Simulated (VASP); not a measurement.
A run of VASP 6.6.1 is set up as follows.

Contents of POSCAR:

```
GaN
1.0
    0.0000000000      2.2489367099      2.2489367099
    2.2489367099      0.0000000000      2.2489367099
    2.2489367099      2.2489367099      0.0000000000
Ga N
1 1
Direct
    0.0000000000      0.0000000000      0.0000000000
    0.2500000000      0.2500000000      0.2500000000
```

The input INCAR.step1:

```
PREC = Accurate
ENCUT = 1460
ISMEAR = -1
SIGMA = 0.05
LREAL = F
LASPH = T
NELM = 120
NBANDS = 16
GGA = PE
ALGO = Normal
EDIFF = 1E-5
LWAVE = T
LCHARG = F
GGA_COMPAT = F
```

The input INCAR.step2:

```
PREC = Accurate
ENCUT = 1460
EDIFF = 1E-6
ISMEAR = -1
SIGMA = 0.05
LREAL = F
LASPH = T
NELM = 120
ALGO = Normal
ISIF = 2
LWAVE = F
LCHARG = F
METAGGA = R2SCAN
LMIXTAU = T
NBANDS = 16
ISTART = 1
GGA_COMPAT = F
```

The input KPOINTS:

```
regular mesh
0
Gamma
  10 10 10
```

Potentials or basis: VASP PAW PBE potentials, release 64 (Ga_d, N_h).

Command:

```console
$ cat potpaw_PBE.64/Ga_d/POTCAR potpaw_PBE.64/N_h/POTCAR > POTCAR
$ cp INCAR.step1 INCAR
$ mpirun -np 1 vasp_std > vasp.out
$ cp INCAR.step2 INCAR
$ mpirun -np 1 vasp_std > vasp.out
```

Predict the pressure.

1.1 GPa.

What does it give for the band gap on the k mesh?

2.16 eV.

Caveat: the PAW data sets were made with another functional, which shifts forces and pressure a little.

Timing: the r2SCAN single point behind this (2 atoms in its input) took 3.8 min of wall time on one MPI rank of AMD EPYC 7R13 (Zen 3). The host was shared with other jobs, which can slow a run.
